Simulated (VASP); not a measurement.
A run of VASP 6.6.1 is set up as follows.

The input INCAR:

```
SYSTEM = Ca2RuO3
PREC     = Accurate       ! precision mode
ENCUT    = 600            ! plane-wave cutoff, eV
EDIFF    = 1E-7           ! SCF threshold, eV
ISMEAR   = 0              ! smearing method
SIGMA    = 0.02           ! smearing width, eV
LREAL    = .FALSE.        ! projectors in reciprocal space
LASPH    = .TRUE.         ! aspherical terms in the spheres
NELM     = 80             ! most SCF steps
ALGO     = Normal         ! electronic algorithm
ISIF     = 3              ! what is computed and relaxed
LWAVE    = .FALSE.        ! write WAVECAR
LCHARG   = .FALSE.        ! write CHGCAR
GGA      = PE             ! functional
IBRION   = 2              ! ionic algorithm
NSW      = 100            ! ionic steps
EDIFFG   = -0.01          ! ionic threshold
```

KPOINTS

```
Automatic mesh
0
G
  12 12 4
  0 0 0
```

Contents of POSCAR:

```
Ca2RuO3
1.0
    3.3767878735      0.0000000000      0.0000000000
   -1.6883939368      2.9243840817      0.0000000000
    0.0000000000      0.0000000000      7.4693924305
Ca Ru O
2 1 3
Direct
    0.3333333333      0.6666666667      0.3121991605
    0.6666666667      0.3333333333      0.6878008395
    0.0000000000      0.0000000000      0.0000000000
    0.3333333333      0.6666666667      0.8728971627
    0.6666666667      0.3333333333      0.1271028373
    0.0000000000      0.0000000000      0.5000000000
```

Potentials or basis: VASP PAW PBE potentials, release 64 (Ca_sv, Ru_pv, O).

The run is started by

```bash
$ cat potpaw_PBE.64/Ca_sv/POTCAR potpaw_PBE.64/Ru_pv/POTCAR potpaw_PBE.64/O/POTCAR > POTCAR
$ mpirun -np 1 vasp_std > vasp.out
```

**Question.** Predict the band gap on the k mesh.

**Answer.** 1.50 eV (least direct gap 1.73 eV).

**Question.** Predict the relaxed cell.

**Answer.** a = 3.380 Å, b = 3.380 Å, c = 7.485 Å, α = 90.00°, β = 90.00°, γ = 120.00°.

**Question.** Estimate the relaxed volume.

**Answer.** 12.34 Å³/atom.

The path:
| step | energy change (eV) | largest force (eV/Å) | pressure (GPa) | volume (Å³) |
| --- | --- | --- | --- | --- |
| 1 | 0.0000 | 0.0202 | 0.51 | 73.76 |
| 2 | -0.0004 | 0.0189 | -0.31 | 74.18 |
| 3 | -0.0005 | 0.0193 | -0.04 | 74.04 |
| 4 | -0.0005 | 0.0079 | -0.01 | 74.04 |

A k mesh can miss the band edges.

The PBE cell relaxation behind this (6 atoms in its input) took 18 min (wall time) on one MPI rank of Intel Xeon 8259CL. The host was shared, so the time is rough.
